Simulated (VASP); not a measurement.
Set up this calculation in VASP 6.6.1, as the native input.

- Task: single point
- Functional: r2SCAN
- Potentials or basis: VASP PAW PBE potentials, release 64 (Ge_d, Sn_d, Te)
- Cutoff: 520 eV
- k mesh: 8 × 8 × 8
- Occupations: gaussian, width 0.01 eV
- Spin: no spin polarisation
- Dipole correction: no
- Further INCAR settings: ALGO = Normal; EDIFF = 1e-07; NBANDS = 28

SnGeTe2:

```
CELL_PARAMETERS angstrom
2.18097 1.25918 7.14793
-2.18097 1.25918 7.14793
0.00000 -2.51836 7.14793
ATOMIC_POSITIONS crystal
Ge 0.00000 0.00000 0.00000
Sn 0.50000 0.50000 0.50000
Te 0.25579 0.25579 0.25579
Te 0.74421 0.74421 0.74421
```

The input as run:

POSCAR

```
SnGeTe2
1.0
    2.1809661051      1.2591813679      7.1479258055
   -2.1809661051      1.2591813679      7.1479258055
    0.0000000000     -2.5183627358      7.1479258055
Ge Sn Te
1 1 2
Direct
    1.0000000000      0.0000000000      0.0000000000
    0.5000000000      0.5000000000      0.5000000000
    0.2557924949      0.2557924949      0.2557924949
    0.7442075051      0.7442075051      0.7442075051
```

INCAR.step1

```
  ALGO = Normal
  EDIFF = 1E-4
  ENCUT = 520
  GGA = PE
  ISMEAR = 0
  LASPH = True
  LCHARG = False
  LREAL = False
  LWAVE = True
  NBANDS = 28
  NELM = 80
  PREC = Accurate
  SIGMA = 0.01
```

INCAR.step2

```
  ALGO = Normal
  EDIFF = 1E-7
  ENCUT = 520
  ISIF = 2
  ISMEAR = 0
  ISTART = 1
  LASPH = True
  LCHARG = False
  LMIXTAU = True
  LREAL = False
  LWAVE = False
  METAGGA = R2SCAN
  NBANDS = 28
  NELM = 80
  PREC = Accurate
  SIGMA = 0.01
```

KPOINTS

```
k-points
0
Gamma
  8 8 8
```

Potentials or basis: VASP PAW PBE potentials, release 64 (Ge_d, Sn_d, Te).

Launch:

```console
$ cat potpaw_PBE.64/Ge_d/POTCAR potpaw_PBE.64/Sn_d/POTCAR potpaw_PBE.64/Te/POTCAR > POTCAR
$ cp INCAR.step1 INCAR
$ mpirun -np 1 vasp_std > vasp.out
$ cp INCAR.step2 INCAR
$ mpirun -np 1 vasp_std > vasp.out
```

Results of the run:

```
Pressure               : -0.1 GPa
Largest force          : 0.007 eV/Å
Band gap on the k mesh : 0.25 eV (least direct gap 0.29 eV)
```

Caveat: the PAW data sets were made with another functional, which shifts forces and pressure a little; spin-orbit coupling is left out, which moves the levels of the heavy elements.

It took 34 min on 1 thread of Oxide Virtual Turin-like Processor, on a shared host, peak memory 0.58 GiB.
